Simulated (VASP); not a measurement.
Runs of VASP 6.6.1 on TiAl. The structure is that of space group P-6m2 (No. 187), or close to it. The cells are those of the table. 

```tsv
level	cell	k mesh	cutoff (eV)	grid for exact exchange (PRECFOCK)	share of exact exchange	screening parameter	gap on the mesh (eV)	pressure (GPa)
PBEsol	a = 2.839, b = 2.839, c = 4.772 Å, angles 90.0, 90.0, 120.0°, 2 atoms	11 × 11 × 6	500	-	-	-	none	-3.1
PBEsol	a = 2.812, b = 2.812, c = 4.865 Å, angles 90.0, 90.0, 120.0°, 2 atoms	11 × 11 × 6	500	-	-	-	none	(b)
HSE06	a = 2.867, b = 2.867, c = 4.678 Å, angles 90.0, 90.0, 120.0°, 2 atoms	6 × 6 × 4	520	Normal	0.25	0.2079 1/Å	none	-1.4
HSE06	a = 2.848, b = 2.848, c = 4.647 Å, angles 90.0, 90.0, 120.0°, 2 atoms	6 × 6 × 4	520	Normal	0.25	0.2079 1/Å	none	0.9
PBEsol	a = 2.926, b = 2.926, c = 4.491 Å, angles 90.0, 90.0, 120.0°, 2 atoms	11 × 11 × 6	500	-	-	-	none	(a)
PBEsol	a = 2.896, b = 2.896, c = 4.585 Å, angles 90.0, 90.0, 120.0°, 2 atoms	11 × 11 × 6	500	-	-	-	none	-2.4
```

Alike in all rows: task single point; potentials or basis VASP PAW PBE potentials, release 64 (Ti_sv, Al); no spin polarisation; smearing fermi-dirac 0.05 eV.

Question: Fill in the values left out.

Answer: (a) -1.8; (b) -3.2.

Caveats: some runs use coarse meshes; the PAW data sets were made with another functional, which shifts forces and pressure a little; the stress differs along the axes, from -7 to -1 GPa (at least some runs); the stress differs along the axes, from -10 to 0 GPa (at least some runs); the stress differs along the axes, from -4 to 2 GPa (at least some runs).

A gap of «none» marks levels without a gap at the run's occupations.

Wall time of the runs with 2 atoms in the input: PBEsol single point (4 runs), 22 to 24 s each on one MPI rank of AMD EPYC 7R13 (Zen 3); HSE06 single point (2 runs), 12 to 15 min each on one MPI rank of Intel Xeon Platinum 8559C (Emerald Rapids). Launch command: `mpirun -np 1 vasp_std > vasp.out`. The times give a sense of scale, and aren't a controlled comparison. The hosts were shared with other jobs, which can slow a run.
